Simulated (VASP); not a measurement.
# PbN2C2S2 in VASP: single point with PBE

Aim: the single point of PbN2C2S2 with PBE.

All numbers are computed with VASP 6.6.1; they aren't measurements. Logs are shortened: lines on timing, memory, paths and dates and some standing lists are left out, and cuts for length are marked.

## (1) The cell of the first run

The cell holds a molecule in a box, 7 atoms: a = 9.030 Å, b = 11.340 Å, c = 17.500 Å, α = 90.00°, β = 90.00°, γ = 90.00°.

## (2) Single point, PBE

Input file INCAR:

```
PREC     = Accurate       # precision mode
ENCUT    = 1000           # plane-wave cutoff, eV
EDIFF    = 1E-6           # SCF threshold, eV
ISMEAR   = 0              # smearing method
SIGMA    = 0.01           # smearing width, eV
LREAL    = False          # projectors in reciprocal space
LASPH    = True           # aspherical terms in the spheres
NELM     = 120            # most SCF steps
ALGO     = Normal         # electronic algorithm
ISIF     = 2              # what is computed and relaxed
LWAVE    = False          # write WAVECAR
LCHARG   = True           # write CHGCAR
GGA      = PE             # functional
LELF     = True           # ELF
LVHAR    = True         
NBANDS   = 31             # bands
GGA_COMPAT= False        
NELMDL   = -8
```

Input file KPOINTS:

```
regular mesh
0
Gamma
  1 1 1
```

Input file POSCAR:

```
PbC2S2N2
1.0
    9.0300000000      0.0000000000      0.0000000000
    0.0000000000     11.3400000000      0.0000000000
    0.0000000000      0.0000000000     17.5000000000
Pb N C S
1 2 2 2
Direct
    0.5015658900      0.6032389800      0.4999142900
    0.4995005500      0.4711384500      0.5910902900
    0.4995005500      0.4711384500      0.4087382900
    0.4990210400      0.4404788400      0.6566880000
    0.4990210400      0.4404788400      0.3431405700
    0.4983388700      0.3968254000      0.7426857100
    0.4983388700      0.3968254000      0.2571428600
```

Potentials or basis: VASP PAW PBE potentials, release 64 (Pb_d, N_h, C_h, S).

Launch:

```sh
$ cat potpaw_PBE.64/Pb_d/POTCAR potpaw_PBE.64/N_h/POTCAR potpaw_PBE.64/C_h/POTCAR potpaw_PBE.64/S/POTCAR > POTCAR
$ mpirun -np 1 vasp_gam > vasp.out
```

OUTCAR:

```text
PREC = Accurate
   ENCUT = 1000
   EDIFF = 1E-6
   ISMEAR = 0
   LREAL = False
   LASPH = True
   NELM = 120
   ISIF = 2
   GGA = PE
   NELMDL = -8

 ion  position               nearest neighbor table
   1  0.502  0.603  0.500-   2 2.19   3 2.19
   2  0.500  0.471  0.591-   4 1.20   1 2.19
   3  0.500  0.471  0.409-   5 1.20   1 2.19
   4  0.499  0.440  0.657-   2 1.20   6 1.58
   5  0.499  0.440  0.343-   3 1.20   7 1.58
   6  0.498  0.397  0.743-   4 1.58
   7  0.498  0.397  0.257-   5 1.58

  LATTYP: Found a simple orthorhombic cell.
 ALAT       =     9.0300000000
 B/A-ratio  =     1.2558139535
 C/A-ratio  =     1.9379844961

  Lattice vectors:

 A1 = (   9.0300000000,   0.0000000000,   0.0000000000)
 A2 = (   0.0000000000,  11.3400000000,   0.0000000000)
 A3 = (   0.0000000000,   0.0000000000,  17.5000000000)

Analysis of symmetry for initial positions (statically):
=====================================================================
 Subroutine PRICEL returns:
 Original cell was already a primitive cell.

 Routine SETGRP: Setting up the symmetry group for a
 simple orthorhombic supercell.

 Subroutine GETGRP returns: Found  2 space group operations
 (whereof  1 operations were pure point group operations)
 out of a pool of  8 trial point group operations.

The static configuration has the point symmetry C_1 .
 The point group associated with its full space group is C_1h.

Analysis of symmetry for dynamics (positions and initial velocities):
=====================================================================
 Subroutine PRICEL returns:
 Original cell was already a primitive cell.

 Routine SETGRP: Setting up the symmetry group for a
 simple orthorhombic supercell.

 Subroutine GETGRP returns: Found  2 space group operations
 (whereof  1 operations were pure point group operations)
 out of a pool of  8 trial point group operations.

The dynamic configuration has the point symmetry C_1 .
 The point group associated with its full space group is C_1h.

 Subroutine INISYM returns: Found  2 space group operations
 (whereof  1 operations are pure point group operations),
 and found     1 'primitive' translations

----------------------------------------------------------------------------------------

                                     Primitive cell

  volume of cell :    1792.0035

  direct lattice vectors                    reciprocal lattice vectors
     9.030000000  0.000000000  0.000000000     0.110741971  0.000000000  0.000000000
     0.000000000 11.340000000  0.000000000     0.000000000  0.088183422  0.000000000
     0.000000000  0.000000000 17.500000000     0.000000000  0.000000000  0.057142857

  length of vectors
     9.030000000 11.340000000 17.500000000     0.110741971  0.088183422  0.057142857

  position of ions in fractional coordinates (direct lattice)
     0.501565890  0.603238980  0.499914290
     0.499500550  0.471138450  0.591090290
     0.499500550  0.471138450  0.408738290
     0.499021040  0.440478840  0.656688000
     0.499021040  0.440478840  0.343140570
     0.498338870  0.396825400  0.742685710
     0.498338870  0.396825400  0.257142860

  ion indices of the primitive-cell ions
   primitive index   ion index
                 1           1
                 2           2
                 3           3
                 4           4
                 5           5
                 6           6
                 7           7

----------------------------------------------------------------------------------------

 KPOINTS: regular mesh

Automatic generation of k-mesh.
 Grid dimensions read from file:
 generate k-points for:    1    1    1

 Generating k-lattice:

  Cartesian coordinates                     Fractional coordinates (reciprocal lattice)
     0.110741971  0.000000000  0.000000000     1.000000000  0.000000000  0.000000000
     0.000000000  0.088183422  0.000000000     0.000000000  1.000000000  0.000000000
     0.000000000  0.000000000  0.057142857     0.000000000  0.000000000  1.000000000

  Length of vectors
     0.110741971  0.088183422  0.057142857

  Shift w.r.t. Gamma in fractional coordinates (k-lattice)
     0.000000000  0.000000000  0.000000000

 Subroutine IBZKPT returns following result:
 ===========================================

 Found      1 irreducible k-points:

 Following reciprocal coordinates:
            Coordinates               Weight
  0.000000  0.000000  0.000000      1.000000
   k-points           NKPTS =      1   k-points in BZ     NKDIM =      1   number of bands    NBANDS=     31
   number of dos      NEDOS =    301   number of ions     NIONS =      7
   total plane-waves  NPLWV = ******
   dimension x,y,z NGX =    96 NGY =  120 NGZ =  180
   dimension x,y,z NGXF=   192 NGYF=  240 NGZF=  360
   ions per type =               1   2   2   2
   NGX,Y,Z   is equivalent  to a cutoff of  17.67, 17.59, 17.10 a.u.
   NGXF,Y,Z  is equivalent  to a cutoff of  35.35, 35.18, 34.20 a.u.
 SYSTEM =  unknown system
   PREC   = accura    normal or accurate (medium, high low for compatibility)
   ISTART =      0    job   : 0-new  1-cont  2-samecut
   ICHARG =      2    charge: 1-file 2-atom 10-const
   ISPIN  =      1    spin polarized calculation?
   LNONCOLLINEAR =      F non collinear calculations
   LSORBIT =      F    spin-orbit coupling
   LASPH  =      T    aspherical Exc in radial PAW
   ENCUT  = 1000.0 eV  73.50 Ry    8.57 a.u.  23.28 29.24 45.12*2*pi/ulx,y,z
   NELM   =    120;   NELMIN=  2; NELMDL= -8     # of ELM steps
   EDIFF  = 0.1E-05   stopping-criterion for ELM
   LREAL  =      F    real-space projection
   EDIFFG = 0.1E-04   stopping-criterion for IOM
   NSW    =      0    number of steps for IOM
   IBRION =     -1    ionic relax: 0-MD 1-quasi-New 2-CG
   NFREE  =      0    steps in history (QN), initial steepest desc. (CG)
   ISIF   =      2    stress and relaxation
   ISYM   =      2    0-nonsym 1-usesym 2-fastsym
   POTIM  = 0.5000    time-step for ionic-motion
   TEBEG  =    0.0;   TEEND  =   0.0 temperature during run
   PSTRESS=    0.0 pullay stress
   NELECT =      44.0000    total number of electrons
   NUPDOWN=      -1.0000    fix difference up-down
   EMIN   =  10.00;   EMAX   =-10.00  energy-range for DOS
   EFERMI =   0.00;   METHOD = LEGACY
   ISMEAR =     0;   SIGMA  =   0.01  broadening in eV -4-tet -1-fermi 0-gaus
   EFERMI_NEDOS =   21; number of points for ismear=-14 and -15
   IALGO  =     38    algorithm
   IMIX   =      4    mixing-type and parameters
     AMIX     =   0.40;   BMIX     =  1.00
     AMIX_MAG =   1.60;   BMIX_MAG =  1.00
  volume/ion in A,a.u.               =     256.00      1727.58
  Fermi-wavevector in a.u.,A,eV,Ry     =   0.475824  0.899176  3.080471  0.226408
  Thomas-Fermi vector in A             =   1.470879
   LORBIT       =      0    0 simple, 1 ext, 2 COOP (PROOUT), +10 PAW based schemes
   GGA     = PE    functional components
   LHFCALC =     F    Hartree Fock is set to
   AEXX    =    0.0000 exact exchange contribution
   IVDW    =     0    specifies the selected vdW correction
   LEPSILON=     F    determine dielectric tensor
   LRPA    =     F    only Hartree local field effects (RPA)
 non-spin polarized calculation
 Gauss-broadening in eV      SIGMA  =   0.01
  energy-cutoff  :     1000.00
  volume of cell :     1792.00
 maximum number of plane-waves:     64348
 NGX is ok and might be reduce to    96
   NGX = 47   NGY = 59   NGZ = 91

 number of electron      43.9999999 magnetization

 Free energy of the ion-electron system (eV)
  ---------------------------------------------------
  ext. energy  EPLUGINS =         0.00000000
  ---------------------------------------------------
  free energy    TOTEN  =       -44.93100264 eV

  energy without entropy =      -44.93100264  energy(sigma->0) =      -44.93100264

 E-fermi :  -5.3859     XC(G=0):  -1.3260

 val. band max:       -5.4650619725   @ k =   0.0000   0.0000   0.0000
 cond. band min:      -3.5801505564   @ k =   0.0000   0.0000   0.0000
 fundamental gap:      1.8849114161
 Fermi energy:        -5.3858887209

 k-point     1 :       0.0000    0.0000    0.0000
  band No.  band energies     occupation
      1     -22.7709      2.00000
      2     -22.6721      2.00000
      3     -22.0016      2.00000
      4     -21.9884      2.00000
      5     -21.9493      2.00000
      6     -21.7944      2.00000
[... 23 lines left out ...]
     30       0.0370      0.00000
     31       0.5152      0.00000

------------------------ aborting loop because EDIFF is reached ----------------------------------------

  FORCE on cell =-STRESS in cart. coord.  units (eV):
  Direction    XX          YY          ZZ          XY          YZ          ZX
  --------------------------------------------------------------------------------------
  -------------------------------------------------------------------------------------
  Total        0.0750212      0.0423392      0.7505351      0.0026014      0.0000000      0.0000000
  in kB        0.0670742      0.0378542      0.6710312      0.0023258      0.0000000      0.0000000
  external PRESSURE =       0.2586532 kB  Pullay stress =       0.0000000 kB

 VOLUME and BASIS-vectors are now :
 -----------------------------------------------------------------------------
  energy-cutoff  :     1000.00
  volume of cell :     1792.00
      direct lattice vectors                 reciprocal lattice vectors
     9.030000000  0.000000000  0.000000000     0.110741971  0.000000000  0.000000000
     0.000000000 11.340000000  0.000000000     0.000000000  0.088183422  0.000000000
     0.000000000  0.000000000 17.500000000     0.000000000  0.000000000  0.057142857

 POSITION                                       TOTAL-FORCE (eV/Angst)
 -----------------------------------------------------------------------------------
      4.52914      6.84073      8.74850         0.001174      0.058092      0.000000
      4.51049      5.34271     10.34408         0.000349      0.047165     -0.552825
      4.51049      5.34271      7.15292         0.000349      0.047165      0.552825
      4.50616      4.99503     11.49204        -0.000929     -0.079523      0.587139
      4.50616      4.99503      6.00496        -0.000929     -0.079523     -0.587139
      4.50000      4.50000     12.99700        -0.000006      0.003313     -0.082738
      4.50000      4.50000      4.50000        -0.000006      0.003313      0.082738
 -----------------------------------------------------------------------------------
    total drift:                                0.000040      0.000249      0.000098

  FREE ENERGIE OF THE ION-ELECTRON SYSTEM (eV)
  ---------------------------------------------------
  free  energy   TOTEN  =       -44.9310026392 eV

  energy  without entropy=      -44.9310026392  energy(sigma->0) =      -44.93100264
```

It took 9.6 min on 1 thread of AMD EPYC 7R13 (Zen 3), shared host; peak memory 3 GiB.

What came out:

```yaml
Free_energy: -44.9310 eV
Largest_force: 0.593 eV/Å
Gap_between_the_frontier_levels: 1.88 eV
```

Forces in eV/Å, atoms in the order of the input:
```
Pb   0.001  0.058  0.000
N    0.000  0.047 -0.553
N    0.000  0.047  0.553
C   -0.001 -0.080  0.587
C   -0.001 -0.080 -0.587
S    0.000  0.003 -0.083
S    0.000  0.003  0.083
```

Levels at points of the mesh, in eV from the valence-band top:
```tsv
k point	band 19	band 20	band 21	band 22	band 23	band 24	band 25	band 26
(0.00, 0.00, 0.00)	-0.32	-0.13	-0.05	0.00	1.88	3.75	4.33	5.02
```

Caveat: spin-orbit coupling is left out, which moves the levels of the heavy elements.
